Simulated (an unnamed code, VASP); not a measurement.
B5N in VASP and in the unnamed code

File INCAR:

```
ALGO = Normal ; EDIFF = 1E-6
EDIFFG = -0.04 ; ENCUT = 600
GGA = PE ; IBRION = 2
ISIF = 3 ; ISMEAR = 0
LASPH = T ; LCHARG = F
LREAL = F ; LWAVE = F
NELM = 80 ; NSW = 90
PREC = Accurate ; SIGMA = 0.1
```

File KPOINTS:

```
k-points
0
Gamma
  6 6 6
```

Contents of POSCAR:

```
B5N
1.0
    4.0876513100      0.0000000000      0.0000000000
   -2.0438256500      3.5400098800      0.0000000000
    0.0000000000      0.0000000000      3.3295367900
B N
5 1
Direct
    0.3333333300      0.6666666700      0.0000000000
    0.6666666700      0.3333333300      0.0000000000
    0.5000000000      0.0000000000      0.5000000000
    0.5000000000      0.5000000000      0.5000000000
    0.0000000000      0.5000000000      0.5000000000
    0.0000000000      0.0000000000      0.0000000000
```

Input for the unnamed code:

```yaml
crystal:
  lattice:
    - [4.08765131, 0.0, 0.0]
    - [-2.04382565, 3.54000988, 0.0]
    - [0.0, 0.0, 3.32953679]
  atoms:
    - { symbol: B, position: [0.33333333, 0.66666667, 0.0] }
    - { symbol: B, position: [0.66666667, 0.33333333, 0.0] }
    - { symbol: B, position: [0.5, 0.0, 0.5] }
    - { symbol: B, position: [0.5, 0.5, 0.5] }
    - { symbol: B, position: [0.0, 0.5, 0.5] }
    - { symbol: "N", position: [0.0, 0.0, 0.0] }
basis:
  ecutwfc: 420
kpoints:
  mp_grid: { grid: [6, 6, 6] }
hamiltonian:
  xc: pbe
scf:
  occupations: { method: gaussian, width: 0.1 }
  lower_state_search: "off"
output:
  forces: true
  stress: true
  eigenvalues: true
relax:
  adjacent_minimum: "off"
  f_tol: 0.04
  max_steps: 70
  cell: { stress_tol: 0.4 }
```

Change from the starting cell: species swapped into the GdCu5 type (P6/mmm, No. 191).

Alike in both runs: task relaxation of cell and atoms; functional PBE; k mesh 6 × 6 × 6; occupations gaussian, width 0.1 eV; no spin polarisation.

|  | VASP | unnamed code |
| --- | --- | --- |
| version | VASP 6.6.1 | unnamed code |
| potentials or method | VASP PAW PBE potentials, release 64 (B, N), cutoff 600 eV | scalar-relativistic, plane waves, PAW |
| valence electrons in the cell | 20 | 20 |

```tsv
	VASP	unnamed code	unnamed code less VASP
gap on the k mesh at the Fermi level, each at its own relaxed structure (eV)	none	none	-
relaxed volume (Å³/atom)	6.82	6.83	+0.008
relaxed cell length with the largest relative difference (Å)	4.034	4.037	+0.0031
```

A gap of «none» marks a metal or a gap that the smearing closes.

Noted on VASP's run: the volume moved by over 15 %; too few bands were computed for a metal, which touches its energy and stress.

Cost of the runs:

|  | VASP | unnamed code |
| --- | --- | --- |
| wall time | not given | 14 s |
| run on | 1 core | 1 thread |
| processor | Intel Xeon 8259CL | Arm Neoverse V1 |
| launch command | `mpirun -np 1 vasp_std > vasp.out` | `dft run input.yaml --threads 1 --pin off --max-ram 2560MiB --backend cpu --events-out ev --progress --plain --runs-dir out` |

Each time is that of a single run on a shared host, so it is rough. The unnamed code's time covers its whole relaxation, of 9 steps. The unnamed code was a development build.
